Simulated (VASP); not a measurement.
# Sn (Fd-3m) in VASP: notebook

Runs on Sn. Level: PBE. Tasks: single point, relaxation of cell and atoms.

Program: VASP 6.6.1. These are calculated values, not measurements. Logs are shortened: lines on timing, memory, paths and dates and some standing lists are left out, and cuts for length are marked.

### 1 The cell of the first run

It takes space group Fd-3m (No. 227, cubic). The conventional cell has a = 6.786 Å, b = 6.786 Å, c = 6.786 Å, α = 90.00°, β = 90.00°, γ = 90.00°. Sn (site symmetry -43m) has 4 Sn at 2.94 Å within 3.9 Å.

### 2 Single point, PBE (volume scaled by 1.06)

The input, INCAR:

```
ALGO = Normal
EDIFF = 1E-6
ENCUT = 520
GGA = PE
ISIF = 2
ISMEAR = -1
LASPH = True
LCHARG = True
LELF = True
LREAL = False
LVHAR = True
LWAVE = False
NBANDS = 21
NELM = 80
PREC = Accurate
SIGMA = 0.05
```

The input, KPOINTS:

```
k-points
0
Gamma
  9 9 9
```

The input, POSCAR:

```
Sn
1.0
    0.0000000000      3.3931230664      3.3931230664
    3.3931230664      0.0000000000      3.3931230664
    3.3931230664      3.3931230664      0.0000000000
Sn
2
Direct
    0.0000000000      0.0000000000      0.0000000000
    0.2500000000      0.2500000000      0.2500000000
```

Potentials or basis: VASP PAW PBE potentials, release 64 (Sn_d).

Started as:

```bash
cat potpaw_PBE.64/Sn_d/POTCAR > POTCAR
mpirun -np 1 vasp_std > vasp.out
```

OUTCAR:

```text
EDIFF = 1E-6
   ENCUT = 520
   GGA = PE
   ISIF = 2
   ISMEAR = -1
   LASPH = True
   LREAL = False
   NELM = 80
   PREC = Accurate

 ion  position               nearest neighbor table
   1  0.000  0.000  0.000-   2 2.94   2 2.94   2 2.94   2 2.94
   2  0.250  0.250  0.250-   1 2.94   1 2.94   1 2.94   1 2.94

  LATTYP: Found a face centered cubic cell.
 ALAT       =     6.7862461328

  Lattice vectors:

 A1 = (   0.0000000000,   3.3931230664,   3.3931230664)
 A2 = (   3.3931230664,   0.0000000000,   3.3931230664)
 A3 = (   3.3931230664,   3.3931230664,   0.0000000000)

Analysis of symmetry for initial positions (statically):
=====================================================================
 Subroutine PRICEL returns:
 Original cell was already a primitive cell.

 Routine SETGRP: Setting up the symmetry group for a
 face centered cubic supercell.

 Subroutine GETGRP returns: Found 48 space group operations
 (whereof 24 operations were pure point group operations)
 out of a pool of 48 trial point group operations.

The static configuration has the point symmetry T_d .
 The point group associated with its full space group is O_h .

Analysis of symmetry for dynamics (positions and initial velocities):
=====================================================================
 Subroutine PRICEL returns:
 Original cell was already a primitive cell.

 Routine SETGRP: Setting up the symmetry group for a
 face centered cubic supercell.

 Subroutine GETGRP returns: Found 48 space group operations
 (whereof 24 operations were pure point group operations)
 out of a pool of 48 trial point group operations.

The dynamic configuration has the point symmetry T_d .
 The point group associated with its full space group is O_h .

 Subroutine INISYM returns: Found 48 space group operations
 (whereof 24 operations are pure point group operations),
 and found     1 'primitive' translations

----------------------------------------------------------------------------------------

                                     Primitive cell

  volume of cell :      78.1320

  direct lattice vectors                    reciprocal lattice vectors
     0.000000000  3.393123066  3.393123066    -0.147356872  0.147356872  0.147356872
     3.393123066  0.000000000  3.393123066     0.147356872 -0.147356872  0.147356872
     3.393123066  3.393123066  0.000000000     0.147356872  0.147356872 -0.147356872

  length of vectors
     4.798600659  4.798600659  4.798600659     0.255229588  0.255229588  0.255229588

  position of ions in fractional coordinates (direct lattice)
     0.000000000  0.000000000  0.000000000
     0.250000000  0.250000000  0.250000000

  ion indices of the primitive-cell ions
   primitive index   ion index
                 1           1
                 2           2

----------------------------------------------------------------------------------------

 KPOINTS: k-points

Automatic generation of k-mesh.
 Grid dimensions read from file:
 generate k-points for:    9    9    9

 Generating k-lattice:

  Cartesian coordinates                     Fractional coordinates (reciprocal lattice)
    -0.016372986  0.016372986  0.016372986     0.111111111  0.000000000  0.000000000
     0.016372986 -0.016372986  0.016372986     0.000000000  0.111111111  0.000000000
     0.016372986  0.016372986 -0.016372986     0.000000000  0.000000000  0.111111111

  Length of vectors
     0.028358843  0.028358843  0.028358843

  Shift w.r.t. Gamma in fractional coordinates (k-lattice)
     0.000000000  0.000000000  0.000000000

 Subroutine IBZKPT returns following result:
 ===========================================

 Found     35 irreducible k-points:

 Following reciprocal coordinates:
            Coordinates               Weight
  0.000000  0.000000  0.000000      1.000000
  0.111111  0.000000  0.000000      8.000000
  0.222222  0.000000  0.000000      8.000000
  0.333333  0.000000  0.000000      8.000000
  0.444444  0.000000  0.000000      8.000000
  0.111111  0.111111  0.000000      6.000000
[... 16 lines left out ...]
 -0.333333  0.333333  0.000000     12.000000
  0.444444  0.444444  0.000000      6.000000
 [... further k-points ...]
   k-points           NKPTS =     35   k-points in BZ     NKDIM =     35   number of bands    NBANDS=     21
   number of dos      NEDOS =    301   number of ions     NIONS =      2
   total plane-waves  NPLWV =  46656
   dimension x,y,z NGX =    36 NGY =   36 NGZ =   36
   dimension x,y,z NGXF=    72 NGYF=   72 NGZF=   72
   ions per type =               2
   NGX,Y,Z   is equivalent  to a cutoff of  12.47, 12.47, 12.47 a.u.
   NGXF,Y,Z  is equivalent  to a cutoff of  24.94, 24.94, 24.94 a.u.
 SYSTEM =  unknown system
   PREC   = accura    normal or accurate (medium, high low for compatibility)
   ISTART =      0    job   : 0-new  1-cont  2-samecut
   ICHARG =      2    charge: 1-file 2-atom 10-const
   ISPIN  =      1    spin polarized calculation?
   LNONCOLLINEAR =      F non collinear calculations
   LSORBIT =      F    spin-orbit coupling
   LASPH  =      T    aspherical Exc in radial PAW
   ENCUT  =  520.0 eV  38.22 Ry    6.18 a.u.   8.92  8.92  8.92*2*pi/ulx,y,z
   NELM   =     80;   NELMIN=  2; NELMDL= -5     # of ELM steps
   EDIFF  = 0.1E-05   stopping-criterion for ELM
   LREAL  =      F    real-space projection
   EDIFFG = 0.1E-04   stopping-criterion for IOM
   NSW    =      0    number of steps for IOM
   IBRION =     -1    ionic relax: 0-MD 1-quasi-New 2-CG
   NFREE  =      0    steps in history (QN), initial steepest desc. (CG)
   ISIF   =      2    stress and relaxation
   ISYM   =      2    0-nonsym 1-usesym 2-fastsym
   POTIM  = 0.5000    time-step for ionic-motion
   TEBEG  =    0.0;   TEEND  =   0.0 temperature during run
   PSTRESS=    0.0 pullay stress
   NELECT =      28.0000    total number of electrons
   NUPDOWN=      -1.0000    fix difference up-down
   EMIN   =  10.00;   EMAX   =-10.00  energy-range for DOS
   EFERMI =   0.00;   METHOD = LEGACY
   ISMEAR =    -1;   SIGMA  =   0.05  broadening in eV -4-tet -1-fermi 0-gaus
   EFERMI_NEDOS =   21; number of points for ismear=-14 and -15
   IALGO  =     38    algorithm
   IMIX   =      4    mixing-type and parameters
     AMIX     =   0.40;   BMIX     =  1.00
     AMIX_MAG =   1.60;   BMIX_MAG =  1.00
  volume/ion in A,a.u.               =      39.07       263.63
  Fermi-wavevector in a.u.,A,eV,Ry     =   1.162834  2.197439 18.397580  1.352184
  Thomas-Fermi vector in A             =   2.299391
   LORBIT       =      0    0 simple, 1 ext, 2 COOP (PROOUT), +10 PAW based schemes
   GGA     = PE    functional components
   LHFCALC =     F    Hartree Fock is set to
   AEXX    =    0.0000 exact exchange contribution
   IVDW    =     0    specifies the selected vdW correction
   LEPSILON=     F    determine dielectric tensor
   LRPA    =     F    only Hartree local field effects (RPA)
 non-spin polarized calculation
  energy-cutoff  :      520.00
  volume of cell :       78.13
 maximum number of plane-waves:      2128
   NGX = 17   NGY = 17   NGZ = 17

 number of electron      28.0000006 magnetization

 Free energy of the ion-electron system (eV)
  ---------------------------------------------------
  ext. energy  EPLUGINS =         0.00000000
  ---------------------------------------------------
  free energy    TOTEN  =        -7.66395340 eV

  energy without entropy =       -7.66039682  energy(sigma->0) =       -7.66217511

 E-fermi :   4.2394     XC(G=0):  -8.3044

 val. band max:        4.2197540833   @ k =   0.1111   0.0000   0.0000
 cond. band min:       4.2465917294   @ k =   0.3333   0.0000   0.0000
 fundamental gap:      0.0268376461
 Fermi energy:         4.2394254129

 k-point     1 :       0.0000    0.0000    0.0000
  band No.  band energies     occupation
      1     -17.1521      2.00000
      2     -17.1521      2.00000
      3     -17.1521      2.00000
      4     -17.1089      2.00000
      5     -17.1089      2.00000
      6     -16.8962      2.00000
[... 13 lines left out ...]
     20      11.9695      0.00000
     21      11.9695      0.00000

 k-point     2 :       0.1111    0.0000    0.0000
  band No.  band energies     occupation
      1     -17.1581      2.00000
      2     -17.1581      2.00000
      3     -17.1499      2.00000
      4     -17.1007      2.00000
      5     -17.1007      2.00000
      6     -16.9116      2.00000
[... 13 lines left out ...]
     20      11.3450      0.00000
     21      11.3450      0.00000

 k-point     3 :       0.2222    0.0000    0.0000
  band No.  band energies     occupation
      1     -17.1676      2.00000
      2     -17.1676      2.00000
      3     -17.1440      2.00000
      4     -17.0858      2.00000
      5     -17.0858      2.00000
      6     -16.9265      2.00000
[... 13 lines left out ...]
     20      11.0327      0.00000
     21      11.0327      0.00000

 k-point     4 :       0.3333    0.0000    0.0000
  band No.  band energies     occupation
      1     -17.1741      2.00000
      2     -17.1741      2.00000
      3     -17.1371      2.00000
      4     -17.0739      2.00000
      5     -17.0739      2.00000
      6     -16.9369      2.00000
[... 13 lines left out ...]
     20      11.4322      0.00000
     21      11.4322      0.00000

 k-point     5 :       0.4444    0.0000    0.0000
  band No.  band energies     occupation
      1     -17.1771      2.00000
      2     -17.1771      2.00000
      3     -17.1324      2.00000
      4     -17.0680      2.00000
      5     -17.0680      2.00000
      6     -16.9415      2.00000
[... 13 lines left out ...]
     20      12.3907      0.00000
     21      12.3907      0.00000
[... 382 lines left out ...]
     20      13.0293      0.00000
     21      13.6165      0.00000

 k-point    22 :      -0.4444    0.3333    0.0000
  band No.  band energies     occupation
      1     -17.2005      2.00000
      2     -17.1876      2.00000
      3     -17.0955      2.00000
      4     -17.0354      2.00000
      5     -17.0224      2.00000
      6     -16.9954      2.00000
[... 13 lines left out ...]
     20      12.5369      0.00000
     21      13.7520      0.00000

 k-point    23 :      -0.3333    0.3333    0.0000
  band No.  band energies     occupation
      1     -17.2036      2.00000
      2     -17.1879      2.00000
      3     -17.0909      2.00000
      4     -17.0247      2.00000
      5     -17.0206      2.00000
      6     -17.0031      2.00000
[... 13 lines left out ...]
     20      11.4812      0.00000
     21      14.2633      0.00000

 k-point    24 :       0.4444    0.4444    0.0000
  band No.  band energies     occupation
      1     -17.1876      2.00000
      2     -17.1876      2.00000
      3     -17.1092      2.00000
      4     -17.0684      2.00000
      5     -17.0199      2.00000
      6     -16.9829      2.00000
[... 13 lines left out ...]
     20      13.3134      0.00000
     21      14.0847      0.00000

 [... further k-points ...]
[... 5 lines left out ...]
  --------------------------------------------------------------------------------------
  -------------------------------------------------------------------------------------
  Total       -0.8859702     -0.8859702     -0.8859702      0.0000000     -0.0000000      0.0000000
  in kB      -18.1677374    -18.1677374    -18.1677374      0.0000000     -0.0000000      0.0000000
  external PRESSURE =     -18.1677374 kB  Pullay stress =       0.0000000 kB

 VOLUME and BASIS-vectors are now :
 -----------------------------------------------------------------------------
  energy-cutoff  :      520.00
  volume of cell :       78.13
      direct lattice vectors                 reciprocal lattice vectors
     0.000000000  3.393123066  3.393123066    -0.147356872  0.147356872  0.147356872
     3.393123066  0.000000000  3.393123066     0.147356872 -0.147356872  0.147356872
     3.393123066  3.393123066  0.000000000     0.147356872  0.147356872 -0.147356872

 POSITION                                       TOTAL-FORCE (eV/Angst)
 -----------------------------------------------------------------------------------
      0.00000      0.00000      0.00000         0.000000      0.000000      0.000000
      1.69656      1.69656      1.69656        -0.000000     -0.000000     -0.000000
 -----------------------------------------------------------------------------------
    total drift:                                0.000000      0.000000      0.000000

  FREE ENERGIE OF THE ION-ELECTRON SYSTEM (eV)
  ---------------------------------------------------
  free  energy   TOTEN  =        -7.6639533984 eV

  energy  without entropy=       -7.6603968236  energy(sigma->0) =       -7.66217511
```

Wall time 26 s (1 thread of Intel Xeon 6975P-C (Granite Rapids), shared host); peak memory 0.22 GiB.

Results:

| Quantity | Value |
| --- | --- |
| Free energy | -7.6640 eV |
| Pressure | -1.8 GPa |
| Band gap on the k mesh | zero (band 14 reaches 4.41 eV, above the bottom of band 15 at 4.10 eV) |

Caveat: the cell differs from its parent crystal (volume scaled by 1.06); spin-orbit coupling is left out, which moves the levels of the heavy elements.

### 3 Relaxation of cell and atoms, PBE

This run uses another cell than the first one, of 33.37 Å³/atom, 0.854 times its volume.

The input, INCAR:

```
PREC = Accurate ; ENCUT = 600
EDIFF = 1E-6 ; ISMEAR = -1
SIGMA = 0.05 ; LREAL = False
LASPH = True ; NELM = 60
ALGO = Normal ; ISIF = 3
LWAVE = False ; LCHARG = False
GGA = PE ; IBRION = 2
NSW = 100 ; EDIFFG = -0.005
```

The input, KPOINTS:

```
regular mesh
0
Gamma
  9 9 9
```

The input, POSCAR:

```
Sn
1.0
    0.0000000000      3.2195088072      3.2195088072
    3.2195088072      0.0000000000      3.2195088072
    3.2195088072      3.2195088072      0.0000000000
Sn
2
Direct
    0.0000000000      0.0000000000      0.0000000000
    0.2500000000      0.2500000000      0.2500000000
```

Potentials or basis: VASP PAW PBE potentials, release 64 (Sn_d).

Started as:

```bash
cat potpaw_PBE.64/Sn_d/POTCAR > POTCAR
mpirun -np 1 vasp_std > vasp.out
```

It took 53 s on 1 thread of Intel Xeon 6975P-C (Granite Rapids), shared host; peak memory 0.23 GiB.

The run converged. Its results:

```
Free energy                            : -7.6888 eV
Relaxed volume                         : 36.81 Å³/atom
Relaxed cell                           : a = 4.704 Å, b = 4.704 Å, c = 4.704 Å, α = 60.00°, β = 60.00°, γ = 60.00°
Space group after relaxing (to 0.05 Å) : Fd-3m (No. 227)
Energy gained by relaxing              : 43.8 meV/atom
Ionic steps                            : 3
Pressure after relaxing                : 0.0 GPa
Band gap on the k mesh                 : zero (band 14 reaches 4.97 eV, above the bottom of band 15 at 4.76 eV)
```

The path:
| step | energy change (eV) | largest force (eV/Å) | pressure (GPa) | volume (Å³) |
| --- | --- | --- | --- | --- |
| 1 | 0.0000 | 0.0000 | 4.48 | 66.74 |
| 2 | -0.0788 | 0.0000 | -1.09 | 76.17 |
| 3 | -0.0877 | 0.0000 | -0.01 | 73.62 |

Final structure:
```
CELL_PARAMETERS angstrom
0.00000 3.32656 3.32656
3.32656 0.00000 3.32656
3.32656 3.32656 0.00000
ATOMIC_POSITIONS crystal
Sn 0.00000 0.00000 0.00000
Sn 0.25000 0.25000 0.25000
```

Levels at points of the mesh, in eV from the Fermi level:
```
           k point  band 12  band 13  band 14  band 15  band 16  band 17
(0.00, 0.00, 0.00)    -1.08     0.15     0.15     0.15     2.21     2.21
```

Caveat: spin-orbit coupling is left out, which moves the levels of the heavy elements.
